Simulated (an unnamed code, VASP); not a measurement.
**Two plane-wave programs on Sb**

Contents of INCAR:

```
ALGO     = Normal         # electronic algorithm
EDIFF    = 1E-6           # SCF threshold, eV
ENCUT    = 520            # plane-wave cutoff, eV
GGA      = RP             # functional
ISIF     = 2              # what is computed and relaxed
ISMEAR   = -1             # smearing method
LASPH    = True           # aspherical terms in the spheres
LCHARG   = False          # write CHGCAR
LREAL    = False          # projectors in reciprocal space
LWAVE    = False          # write WAVECAR
NBANDS   = 12             # bands
NELM     = 100            # most SCF steps
PREC     = Accurate       # precision mode
SIGMA    = 0.1            # smearing width, eV
```

KPOINTS

```
k-points
0
Gamma
  14 14 14
```

POSCAR

```
Sb
1.0
    2.1700488253      1.2528782735      3.9287231691
   -2.1700488253      1.2528782735      3.9287231691
    0.0000000000     -2.5057565468      3.9287231691
Sb
2
Direct
    0.2303412899      0.2303412899      0.2303412899
    0.7696587101      0.7696587101      0.7696587101
```

Input for the unnamed code:

```yaml
crystal:
  lattice:
    - [2.1700488253, 1.2528782735, 3.9287231691]
    - [-2.1700488253, 1.2528782735, 3.9287231691]
    - [0.0, -2.5057565468, 3.9287231691]
  atoms:
    - { symbol: Sb, position: [0.2303412899, 0.2303412899, 0.2303412899] }
    - { symbol: Sb, position: [0.7696587101, 0.7696587101, 0.7696587101] }
hamiltonian:
  xc: rpbe
  pseudopotentials:
    kind: paw
    paw:
      Sb: "pseudopotentials/Sb.paw"
basis:
  ecutwfc: 420
  fft_grid_basis: typed
kpoints:
  mp_grid: { grid: [14, 14, 14], shift: [0, 0, 0] }
magnetization:
  spin_polarized: false
scf:
  occupations: { method: fermi_dirac, width: 0.1 }
output:
  stress: true
```

Alike in both runs: task single point; functional RPBE; k mesh 14 × 14 × 14; occupations fermi-dirac, width 0.1 eV; no spin polarisation.

|  | VASP | unnamed code |
| --- | --- | --- |
| version | VASP 6.6.1 | unnamed code |
| potentials or method | VASP PAW PBE potentials, release 64 (Sb) | plane waves (420 eV) with PAW, scalar-relativistic |
| plane-wave cutoff (eV) | 520 | 420 |
| valence electrons in the cell | 10 | 30 |

|  | VASP | unnamed code | unnamed code less VASP |
| --- | --- | --- | --- |
| pressure (GPa) | 2.0 | 2.0 | -0.02 |
| traceless stress, the component that is largest in VASP (GPa) | -0.33 | -0.30 | +0.028 |

VASP's potentials were made for PBE, not for RPBE. VASP's potentials hold 10 valence electrons a cell and the unnamed code's 30, so a difference there can come from the potentials and not from the codes.

Neither program's run includes spin-orbit coupling.
